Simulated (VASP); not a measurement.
Set up this calculation in VASP 6.6.1, as the native input.

```yaml
Task: G0W0 quasiparticle levels
Functional: PBE
Potentials_or_basis: VASP PAW PBE potentials, release 64 (C_GW)
Cutoff: 500 eV
k_mesh: 2 × 2 × 2
Occupations: gaussian, width 0.01 eV
Spin: no spin polarisation
Dipole_correction: no
GW_scheme: G0W0
GW_iterations: 1
Cutoff_of_the_response_function: 200
Frequency_points: 48
Empty_bands: 306
Further_INCAR_settings: ALGO = EVGW0; EDIFF = 1e-08; NBANDS = 310
```

C:

```xyz
2
Lattice="0.0000 1.7835 1.7835 1.7835 0.0000 1.7835 1.7835 1.7835 0.0000" Properties=species:S:1:pos:R:3 pbc="T T T"
C     0.0000    0.0000    0.0000
C     0.8918    0.8918    0.8918
```

One way to write it, as run:

POSCAR

```
C
1.0
    0.0000000000      1.7835000000      1.7835000000
    1.7835000000      0.0000000000      1.7835000000
    1.7835000000      1.7835000000      0.0000000000
C
2
Direct
    0.0000000000      0.0000000000      0.0000000000
    0.2500000000      0.2500000000      0.2500000000
```

INCAR.step1

```
SYSTEM = C
  PREC = Accurate
  ENCUT = 500
  EDIFF = 1E-8
  ISMEAR = 0
  SIGMA = 0.01
  LREAL = .FALSE.
  LASPH = .TRUE.
  NELM = 60
  ALGO = Normal
  LWAVE = .TRUE.
  LCHARG = .FALSE.
  GGA = PE
```

INCAR.step2

```
SYSTEM = C
  PREC = Accurate
  ENCUT = 500
  EDIFF = 1E-8
  ISMEAR = 0
  SIGMA = 0.01
  LREAL = .FALSE.
  LASPH = .TRUE.
  NELM = 1
  ALGO = Exact
  LWAVE = .TRUE.
  LCHARG = .FALSE.
  GGA = PE
  NBANDS = 310
  LOPTICS = .TRUE.
  ISTART = 1
```

INCAR.step3

```
SYSTEM = C
  PREC = Accurate
  ENCUT = 500
  EDIFF = 1E-8
  ISMEAR = 0
  SIGMA = 0.01
  LREAL = .FALSE.
  LASPH = .TRUE.
  ALGO = EVGW0
  LWAVE = .FALSE.
  LCHARG = .FALSE.
  GGA = PE
  NELMGW = 1
  NBANDS = 310
  ENCUTGW = 200
  NOMEGA = 48
  PRECFOCK = Fast
  ISTART = 1
  NBANDSGW = 12
```

KPOINTS

```
Automatic mesh
0
G
  2 2 2
  0 0 0
```

Potentials or basis: VASP PAW PBE potentials, release 64 (C_GW).

The run is started by

```sh
$ cat potpaw_PBE.64/C_GW/POTCAR > POTCAR
$ cp INCAR.step1 INCAR
$ mpirun -np 1 vasp_std > vasp.out
$ cp INCAR.step2 INCAR
$ mpirun -np 1 vasp_std > vasp.out
$ cp INCAR.step3 INCAR
$ mpirun -np 1 vasp_std > vasp.out
```

It gave:

| Quantity | Value |
| --- | --- |
| Quasiparticle gap | 5.38 eV |
| Least direct quasiparticle gap | 7.01 eV |
| Band gap of the starting levels on the mesh | 4.56 eV |
| Least direct gap of the starting levels on the mesh | 5.50 eV |

Caveat: the k points lie up to 1.53 Å⁻¹ apart, too coarse for converged energies, forces and pressures; bands, screening cutoff and mesh are small and nothing is extrapolated, so the quasiparticle values aren't converged.

It took 8.8 s on 1 thread of AMD EPYC 7R13 Processor (Zen 3), on a shared host, peak memory 0.09 GiB.
